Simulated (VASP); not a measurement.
# BN (F-43m) in VASP: a series of runs, part 3 of 3

VASP 6.6.1.

### Step 4. Vibrations by perturbation theory, LDA

This run uses another cell than the first one, of 5.74 Å³/atom.

The input, INCAR:

```
  PREC = Accurate
  ENCUT = 600
  EDIFF = 1E-8
  ISMEAR = 0
  SIGMA = 0.01
  LREAL = False
  LASPH = True
  NELM = 120
  ALGO = Normal
  ISIF = 2
  LWAVE = False
  LCHARG = True
  GGA = CA
  IBRION = 8
  NSW = 1
  LEPSILON = True
  GGA_COMPAT = False
```

The input, KPOINTS:

```
regular mesh
0
Gamma
  12 12 12
```

The input, POSCAR:

```
BN
1.0
    0.0000000000      1.7902747231      1.7902747231
    1.7902747231      0.0000000000      1.7902747231
    1.7902747231      1.7902747231      0.0000000000
B N
1 1
Direct
    0.0000000000      0.0000000000      0.0000000000
    0.2500000000      0.2500000000      0.2500000000
```

Potentials or basis: VASP PAW LDA potentials, release 64 (B, N).

Started as:

```sh
cat potpaw_LDA.64/B/POTCAR potpaw_LDA.64/N/POTCAR > POTCAR
mpirun -np 1 vasp_std > vasp.out
```

OUTCAR:

```text
PREC = Accurate
   ENCUT = 600
   EDIFF = 1E-8
   ISMEAR = 0
   LREAL = False
   LASPH = True
   NELM = 120
   ISIF = 2
   GGA = CA
   IBRION = 8
   NSW = 1
   LEPSILON = True

 ion  position               nearest neighbor table
   1  0.000  0.000  0.000-   2 1.55   2 1.55   2 1.55   2 1.55
   2  0.250  0.250  0.250-   1 1.55   1 1.55   1 1.55   1 1.55

  LATTYP: Found a face centered cubic cell.
 ALAT       =     3.5805494462

  Lattice vectors:

 A1 = (   0.0000000000,   1.7902747231,   1.7902747231)
 A2 = (   1.7902747231,   0.0000000000,   1.7902747231)
 A3 = (   1.7902747231,   1.7902747231,   0.0000000000)

Analysis of symmetry for initial positions (statically):
=====================================================================
 Subroutine PRICEL returns:
 Original cell was already a primitive cell.

 Routine SETGRP: Setting up the symmetry group for a
 face centered cubic supercell.

 Subroutine GETGRP returns: Found 24 space group operations
 (whereof 24 operations were pure point group operations)
 out of a pool of 48 trial point group operations.

The static configuration has the point symmetry T_d .

Analysis of symmetry for dynamics (positions and initial velocities):
=====================================================================
 Subroutine PRICEL returns:
 Original cell was already a primitive cell.

 Routine SETGRP: Setting up the symmetry group for a
 face centered cubic supercell.

 Subroutine GETGRP returns: Found 24 space group operations
 (whereof 24 operations were pure point group operations)
 out of a pool of 48 trial point group operations.

The dynamic configuration has the point symmetry T_d .

 Subroutine INISYM returns: Found 24 space group operations
 (whereof 24 operations are pure point group operations),
 and found     1 'primitive' translations

----------------------------------------------------------------------------------------

                                     Primitive cell

  volume of cell :      11.4760

  direct lattice vectors                    reciprocal lattice vectors
     0.000000000  1.790274723  1.790274723    -0.279286745  0.279286745  0.279286745
     1.790274723  0.000000000  1.790274723     0.279286745 -0.279286745  0.279286745
     1.790274723  1.790274723  0.000000000     0.279286745  0.279286745 -0.279286745

  length of vectors
     2.531830794  2.531830794  2.531830794     0.483738832  0.483738832  0.483738832

  position of ions in fractional coordinates (direct lattice)
     0.000000000  0.000000000  0.000000000
     0.250000000  0.250000000  0.250000000

  ion indices of the primitive-cell ions
   primitive index   ion index
                 1           1
                 2           2
[... 449 lines left out ...]
    -0.00046 -1.02748  0.00000
    -1.02748 -0.00046  0.00000
     0.00000  0.00000  0.00034

--------------------------------------- Ionic step        4  -------------------------------------------

------------------------ aborting loop because EDIFF is reached ----------------------------------------

[... ionic steps 5 to 6 ...]

--------------------------------------- Ionic step        7  -------------------------------------------

 Free energy of the ion-electron system (eV)
  ---------------------------------------------------
  ---------------------------------------------------
  free energy    TOTEN  =        -0.22714251 eV

  energy without entropy =       -0.22714251

------------------------ aborting loop because EDIFF is reached ----------------------------------------

 INTERNAL STRAIN TENSOR  FOR ION    2  DIRECTION 1   (eV/Angst):
 -----------------------------------------------------------------------------
    -0.01891  0.00000  0.00000
     0.00000  0.01069 -2.85670
     0.00000 -2.85670  0.01069

 MACROSCOPIC STATIC DIELECTRIC TENSOR (including local field effects in DFT)
 ------------------------------------------------------
           4.563853     0.000000    -0.000000
          -0.000000     4.563853    -0.000000
           0.000000    -0.000000     4.563853
 ------------------------------------------------------

 PIEZOELECTRIC TENSOR (including local field effects)  for field in x, y, z        (e  Angst)
          XX          YY          ZZ          XY          YZ          ZX
  --------------------------------------------------------------------------------
  x     0.00000    -0.00000     0.00000     0.00000    -0.73649     0.00000
  y    -0.00000    -0.00000     0.00000     0.00000     0.00000    -0.73649
  z     0.00000    -0.00000     0.00000    -0.73649     0.00000     0.00000

 PIEZOELECTRIC TENSOR (including local field effects)  for field in x, y, z        (C/m^2)
          XX          YY          ZZ          XY          YZ          ZX
  --------------------------------------------------------------------------------
  x     0.00000    -0.00000     0.00000     0.00000    -1.02823     0.00000
  y    -0.00000    -0.00000     0.00000     0.00000     0.00000    -1.02823
  z     0.00000    -0.00000     0.00000    -1.02823     0.00000     0.00000

 BORN EFFECTIVE CHARGES (including local field effects) (in |e|, cummulative output)
 ---------------------------------------------------------------------------------
 ion    1
    1     1.87271    -0.00000    -0.00000
    2     0.00000     1.87271     0.00000
    3    -0.00000    -0.00000     1.87271
 ion    2
    1    -1.87271     0.00000     0.00000
    2     0.00000    -1.87271     0.00000
    3     0.00000     0.00000    -1.87271

 INTERNAL STRAIN TENSOR FOR ION    2 for displacements in x,y,z  (eV/Angst):
          X           Y           Z          XY          YZ          ZX
  --------------------------------------------------------------------------------
  x     0.00000     0.00000     0.00000     0.00000    -2.85670     0.00000
  y     0.00000    -0.00000     0.00000     0.00000     0.00000    -2.85670
  z     0.00000     0.00000     0.00000    -2.85670     0.00000     0.00000

 SECOND DERIVATIVES (NOT SYMMETRIZED)
 ------------------------------------
               1X          1Y          1Z          2X          2Y          2Z
  1X   -25.711455    0.000000    0.000000   25.711455    0.000000    0.000000
  1Y     0.000000  -25.711455    0.000000    0.000000   25.711455    0.000000
  1Z     0.000000    0.000000  -25.711455    0.000000    0.000000   25.711455
  2X    25.703601    0.000000    0.000000  -25.703601    0.000000    0.000000
  2Y     0.000000   25.703601    0.000000    0.000000  -25.703601    0.000000
  2Z     0.000000    0.000000   25.703601    0.000000    0.000000  -25.703601

 Eigenvectors and eigenvalues of the dynamical matrix
 ----------------------------------------------------

   1 f  =   32.092502 THz   201.643138 2PiTHz 1070.490645 cm-1   132.723865 meV
             X         Y         Z           dx          dy          dz
      0.000000  0.000000  0.000000     0.000000    0.751238    0.000000
      0.895137  0.895137  0.895137     0.000000   -0.660031    0.000000
[... 21 lines left out ...]
   6 f/i=    0.002431 THz     0.015273 2PiTHz    0.081083 cm-1     0.010053 meV
             X         Y         Z           dx          dy          dz
      0.000000  0.000000  0.000000     0.000000    0.000000   -0.660031
      0.895137  0.895137  0.895137     0.000000    0.000000   -0.751238

--------------------------------------------------------------------------------------------------------

 MACROSCOPIC STATIC DIELECTRIC TENSOR IONIC CONTRIBUTION
 ------------------------------------------------------
           2.151077    -0.000000    -0.000000
          -0.000000     2.151077    -0.000000
          -0.000000    -0.000000     2.151077
 ------------------------------------------------------

 ELASTIC MODULI CONTR FROM IONIC RELAXATION (kBar)
 Direction    XX          YY          ZZ          XY          YZ          ZX
 --------------------------------------------------------------------------------
 XX          -0.0000     -0.0000     -0.0000      0.0000      0.0000      0.0000
 YY          -0.0000     -0.0000     -0.0000      0.0000      0.0000      0.0000
 ZZ          -0.0000     -0.0000     -0.0000      0.0000      0.0000      0.0000
 XY           0.0000      0.0000      0.0000    -41.5145      0.0000      0.0000
 YZ           0.0000      0.0000      0.0000      0.0000    -41.5145      0.0000
 ZX           0.0000      0.0000      0.0000      0.0000      0.0000    -41.5145
 --------------------------------------------------------------------------------

 PIEZOELECTRIC TENSOR IONIC CONTR  for field in x, y, z        (C/m^2)
          XX          YY          ZZ          XY          YZ          ZX
  --------------------------------------------------------------------------------
  x    -0.00000    -0.00000    -0.00000    -0.00000     0.28119    -0.00000
  y    -0.00000    -0.00000    -0.00000     0.00000     0.00000     0.28119
  z    -0.00000    -0.00000    -0.00000     0.28119    -0.00000    -0.00000
```

OSZICAR:

```text
N       E                     dE             d eps       ncg     rms          rms(c)
DAV:   1     0.996626143396E+01    0.99663E+01   -0.58139E+03  1192   0.111E+03
DAV:   2    -0.204545506533E+02   -0.30421E+02   -0.29989E+02  1600   0.169E+02
DAV:   3    -0.206002355306E+02   -0.14568E+00   -0.14568E+00  1336   0.149E+01
DAV:   4    -0.206003668450E+02   -0.13131E-03   -0.13131E-03  1592   0.439E-01
[... 133 lines left out ...]
RMM:   7    -0.227142448781E+00    0.24544E-05    0.20661E-08  7478   0.502E-04    0.555E-05
RMM:   8    -0.227142600313E+00   -0.15153E-06   -0.41680E-09  7181   0.481E-05    0.232E-05
RMM:   9    -0.227142517259E+00    0.83054E-07   -0.54880E-09  7764   0.216E-05    0.904E-07
RMM:  10    -0.227142509115E+00    0.81443E-08   -0.27452E-10  5773   0.150E-06    0.424E-07
 Linear response finished
```

Wall time 90 s (1 thread of Intel Xeon 8481C, shared host); peak memory 0.19 GiB.

Results:

- Electronic dielectric tensor (diagonal): 4.56
- Born charges (mean of the diagonal): B +1.87; N -1.87 e
- Highest phonon frequency at Γ, LO-TO splitting left out: 1070 cm⁻¹

Phonon frequencies in cm⁻¹ (negative: imaginary):
```csv
q point,frequencies
"(0.000, 0.000, 0.000)",0 0 0 1070 1070 1070
```

Electronic dielectric tensor:
```
4.56 0.00 0.00
0.00 4.56 0.00
0.00 0.00 4.56
```

Born effective charge tensors (e):
atom 1, B
```
1.87 0.00 0.00
0.00 1.87 0.00
0.00 0.00 1.87
```
atom 2, N
```
-1.87  0.00  0.00
 0.00 -1.87  0.00
 0.00  0.00 -1.87
```

### Step 5. Elastic constants, LDA

This run uses another cell than the first one, of 5.74 Å³/atom.

The input, INCAR:

```
PREC = Accurate ; ENCUT = 600
EDIFF = 1E-8 ; ISMEAR = 0
SIGMA = 0.01 ; LREAL = False
LASPH = True ; NELM = 120
ALGO = Normal ; ISIF = 3
LWAVE = False ; LCHARG = False
IBRION = 6 ; NFREE = 2
POTIM = 0.015 ; NSW = 1
GGA_COMPAT = False
```

The input, KPOINTS:

```
Automatic mesh
0
Gamma
  12 12 12
```

POSCAR is that of step 4.

Potentials or basis: VASP PAW LDA potentials, release 64 (B, N).

Started as:

```sh
cat potpaw_LDA.64/B/POTCAR potpaw_LDA.64/N/POTCAR > POTCAR
mpirun -np 1 vasp_std > vasp.out
```

OUTCAR:

```text
PREC = Accurate
   ENCUT = 600
   EDIFF = 1E-8
   ISMEAR = 0
   LREAL = False
   LASPH = True
   NELM = 120
   ISIF = 3
   IBRION = 6
   NFREE = 2
   POTIM = 0.015
   NSW = 1

 ion  position               nearest neighbor table
   1  0.000  0.000  0.000-   2 1.55   2 1.55   2 1.55   2 1.55
   2  0.250  0.250  0.250-   1 1.55   1 1.55   1 1.55   1 1.55

  LATTYP: Found a face centered cubic cell.
 ALAT       =     3.5805494462

  Lattice vectors:

 A1 = (   0.0000000000,   1.7902747231,   1.7902747231)
 A2 = (   1.7902747231,   0.0000000000,   1.7902747231)
 A3 = (   1.7902747231,   1.7902747231,   0.0000000000)

Analysis of symmetry for initial positions (statically):
=====================================================================
 Subroutine PRICEL returns:
 Original cell was already a primitive cell.

 Routine SETGRP: Setting up the symmetry group for a
 face centered cubic supercell.

 Subroutine GETGRP returns: Found 24 space group operations
 (whereof 24 operations were pure point group operations)
 out of a pool of 48 trial point group operations.

The static configuration has the point symmetry T_d .

Analysis of symmetry for dynamics (positions and initial velocities):
=====================================================================
 Subroutine PRICEL returns:
 Original cell was already a primitive cell.

[... 627 lines left out ...]
  Total        0.0555551      0.0584204      0.0584204      0.0000000      0.0437156      0.0000000
  in kB        7.7561329      8.1561691      8.1561691      0.0000000      6.1032103      0.0000000
  external PRESSURE =       8.0228237 kB  Pullay stress =       0.0000000 kB
[... 17 lines left out ...]
  FREE ENERGIE OF THE ION-ELECTRON SYSTEM (eV)
  ---------------------------------------------------
  free  energy   TOTEN  =       -19.4134166654 eV

  energy  without entropy=      -19.4134166654  energy(sigma->0) =      -19.41341667

 INTERNAL STRAIN TENSORS FROM STRAINED CELLS
 ============================================

 INTERNAL STRAIN TENSOR FOR ION    1 for displacements in x,y,z  (eV/Angst):
          X           Y           Z          XY          YZ          ZX
  --------------------------------------------------------------------------------
  x     0.00000    -0.00000    -0.00000     0.00000     2.91534    -0.00000
  y     0.00000    -0.00000     0.00000     0.00000     0.00000     2.91545
  z     0.00000    -0.00000     0.00000     2.91583     0.00000    -0.00000

 INTERNAL STRAIN TENSORS FROM DISPLACED ATOMS
 ============================================

 INTERNAL STRAIN TENSOR FOR ION    1 for displacements in x,y,z  (eV/Angst):
          X           Y           Z          XY          YZ          ZX
  --------------------------------------------------------------------------------
  x     0.00000    -0.00000    -0.00000     0.00000     2.92091     0.00000
  y    -0.00000    -0.00000    -0.00000     0.00000     0.00000     2.92091
  z    -0.00000    -0.00000     0.00000     2.92091     0.00000     0.00000

 INTERNAL STRAIN TENSOR FOR ION    2 for displacements in x,y,z  (eV/Angst):
          X           Y           Z          XY          YZ          ZX
  --------------------------------------------------------------------------------
  x     0.00000    -0.00000    -0.00000     0.00000    -2.91493     0.00000
  y    -0.00000    -0.00000    -0.00000     0.00000     0.00000    -2.91493
  z    -0.00000    -0.00000     0.00000    -2.91493     0.00000     0.00000

 Eigenvectors and eigenvalues of the dynamical matrix
 ----------------------------------------------------

   1 f  =   32.089496 THz   201.624247 2PiTHz 1070.390357 cm-1   132.711431 meV
             X         Y         Z           dx          dy          dz
      0.000000  0.000000  0.000000    -0.000000    0.000000    0.751218
      0.895137  0.895137  0.895137    -0.000000   -0.000000   -0.660055
[... 21 lines left out ...]
   6 f/i=    0.001438 THz     0.009036 2PiTHz    0.047971 cm-1     0.005948 meV
             X         Y         Z           dx          dy          dz
      0.000000  0.000000  0.000000     0.434141   -0.242314   -0.434141
      0.895137  0.895137  0.895137     0.494102   -0.275781   -0.494102

--------------------------------------------------------------------------------------------------------

 ELASTIC MODULI CONTR FROM IONIC RELAXATION (kBar)
 Direction    XX          YY          ZZ          XY          YZ          ZX
 --------------------------------------------------------------------------------
 XX          -0.0000      0.0000      0.0000     -0.0000      0.0000     -0.0000
 YY           0.0000     -0.0000     -0.0000     -0.0000     -0.0000     -0.0000
 ZZ           0.0000     -0.0000     -0.0000      0.0000     -0.0000     -0.0000
 XY          -0.0000     -0.0000      0.0000    -46.2473      0.0000      0.0000
 YZ           0.0000     -0.0000     -0.0000      0.0000    -46.2473      0.0000
 ZX          -0.0000     -0.0000     -0.0000      0.0000      0.0000    -46.2473
 --------------------------------------------------------------------------------

 TOTAL ELASTIC MODULI (kBar)
 Direction    XX          YY          ZZ          XY          YZ          ZX
 --------------------------------------------------------------------------------
 XX        8241.3740   1931.5799   1931.5799     -0.0000      0.0000     -0.0000
 YY        1931.5799   8241.3740   1931.5799     -0.0000     -0.0000     -0.0000
 ZZ        1931.5799   1931.5799   8241.3740      0.0000     -0.0000      0.0000
 XY          -0.0000     -0.0000      0.0000   4767.2649      0.0000      0.0000
 YZ           0.0000     -0.0000     -0.0000      0.0000   4767.2649      0.0000
 ZX          -0.0000     -0.0000      0.0000      0.0000      0.0000   4767.2649
 --------------------------------------------------------------------------------
```

stdout:

```text
POSCAR found type information on POSCAR B N
 POSCAR found :  2 types and       2 ions
 scaLAPACK will be used
 LDA part: xc-table for (Slater(with rela. corr.)+CA(PZ))
 , standard interpolation
 POSCAR, INCAR and KPOINTS ok, starting setup
 FFT: planning ... GRIDC
 FFT: planning ... GRID_SOFT
 FFT: planning ... GRID
 WAVECAR not read
 entering main loop
 Found     2 degrees of freedom:
 Adding 6 more for cell shape distortion
 Finite differences POTIM= 0.01500 DOF=   8
 bond charge predicted
 Finite differences progress:
 bond charge predicted
 Finite differences progress:
 bond charge predicted
 Finite differences progress:
 bond charge predicted
 Finite differences progress:
 bond charge predicted
 Finite differences progress:
 bond charge predicted
 Finite differences progress:
 bond charge predicted
 Finite differences progress:
 bond charge predicted
 Finite differences progress:
 bond charge predicted
 Finite differences progress:
 bond charge predicted
 Finite differences progress:
 bond charge predicted
 Finite differences progress:
 bond charge predicted
 Finite differences progress:
 bond charge predicted
 Finite differences progress:
 bond charge predicted
 Finite differences progress:
 bond charge predicted
 Finite differences progress:
 bond charge predicted
 Finite differences progress:
```

Wall time 5 min (1 thread of Intel Xeon (Emerald Rapids), shared host); peak memory 0.23 GiB.

Results:

| Quantity | Value |
| --- | --- |
| Elastic constants C11, C12, C44 | 824, 193, 477 GPa |
| Voigt bulk modulus | 403 GPa |
| Highest phonon frequency at Γ, LO-TO splitting left out | 1070 cm⁻¹ |

Phonon frequencies in cm⁻¹ (negative: imaginary):
```tsv
q point	frequencies
(0.000, 0.000, 0.000)	0 0 0 1070 1070 1070
```

Elastic tensor in Voigt notation (GPa, in the Cartesian axes of the cell as first typed):
```
824 193 193   0   0   0
193 824 193   0   0   0
193 193 824   0   0   0
  0   0   0 477   0   0
  0   0   0   0 477   0
  0   0   0   0   0 477
```

Clamped-ion elastic tensor (GPa):
```
824 193 193   0   0   0
193 824 193   0   0   0
193 193 824   0   0   0
  0   0   0 481   0   0
  0   0   0   0 481   0
  0   0   0   0   0 481
```
